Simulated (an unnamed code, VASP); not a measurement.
## C in VASP and in the unnamed code

```xyz
10
Lattice="1.2724 0.7346 10.6435 -1.2724 0.7346 10.6435 0.0000 -1.4692 10.6435" Properties=species:S:1:pos:R:3 pbc="T T T"
C     0.0000    0.0000    0.7927
C     0.0000    0.0000   31.1377
C     0.0000    0.0000    3.4702
C     0.0000    0.0000   28.4602
C     0.0000    0.0000    5.0567
C     0.0000    0.0000   26.8737
C     0.0000    0.0000   11.9694
C     0.0000    0.0000   19.9610
C     0.0000    0.0000   13.5806
C     0.0000    0.0000   18.3498
```

Alike in both runs: task single point; functional PBE; k mesh 12 × 12 × 12; occupations gaussian, width 0.05 eV; no spin polarisation.

|  | VASP | unnamed code |
| --- | --- | --- |
| version | VASP 6.6.1 | unnamed code |
| potentials or method | VASP PAW PBE potentials, release 64 (C) | scalar-relativistic, plane waves, PAW |
| plane-wave cutoff (eV) | 520 | 520 |
| valence electrons in the cell | 40 | 40 |

|  | VASP | unnamed code | unnamed code less VASP |
| --- | --- | --- | --- |
| gap on the k mesh at the Fermi level (eV) | 4.45 | 4.46 | +0.009 |
| least direct gap on the mesh (eV) | 4.99 | 4.99 | +0.004 |
| pressure (GPa) | -17.8 | -18.3 | -0.46 |
| traceless stress, the component that is largest in VASP (GPa) | -11.49 | -11.40 | +0.083 |
| rms of the force components (eV/Å) | 0.023 | 0.027 | +0.0034 |

Atom by atom the forces differ by 0.004 eV/Å (rms over components).

Cost of the runs:

|  | VASP | unnamed code |
| --- | --- | --- |
| wall time | not given | 23 s |
| run on | 1 core | 2 threads |
| processor | Intel Xeon 6975P-C (Granite Rapids) | Arm Neoverse N1 |
| launch command | `mpirun -np 1 vasp_std > vasp.out` | `dft run input.yaml --threads 2 --pin off --max-ram 4096MiB --backend cpu --events-out ev --progress --plain --runs-dir out` |

Each run was timed once on a shared host, so it is rough. A run may also have computed things that aren't shown. The unnamed code was a development build.
